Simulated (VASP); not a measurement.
A run of VASP 6.6.1 is set up as follows.

Contents of INCAR:

```
  PREC = Accurate
  ENCUT = 520
  EDIFF = 1E-6
  ISMEAR = -1
  SIGMA = 0.05
  LREAL = False
  LASPH = True
  NELM = 150
  ALGO = Normal
  ISIF = 2
  LWAVE = False
  LCHARG = False
  ISPIN = 2
  MAGMOM = 1 1
  LORBIT = 11
  GGA = PS
  IBRION = 2
  NSW = 80
  EDIFFG = -0.02
```

The input KPOINTS:

```
regular mesh
0
Gamma
  1 1 1
```

The input POSCAR:

```
O
1.0
    9.0000000000      0.0000000000      0.0000000000
    0.0000000000      9.5000000000      0.0000000000
    0.0000000000      0.0000000000     10.0000000000
O
2
Direct
    0.5000000000      0.5000000000      0.4385000000
    0.5000000000      0.5000000000      0.5615000000
```

Potentials or basis: VASP PAW PBE potentials, release 64 (O).

Run with:

```console
$ cat potpaw_PBE.64/O/POTCAR > POTCAR
$ mpirun -np 1 vasp_gam > vasp.out
```

(1) Predict the net moment.

(2) Estimate the site moments.

(3) Predict the energy gained by relaxing.

Answers

(1) 2.00 μB per cell.

(2) O +0.81 μB.

(3) 0.1 meV/atom.

Caveat: the standard files for N, O and F lose accuracy on very short bonds.

Run time: the PBEsol relaxation behind this (2 atoms in its input) took 1.8 min (wall time) on one MPI rank of AMD EPYC 9R45 (Zen 5). The host was shared, so the time is rough.
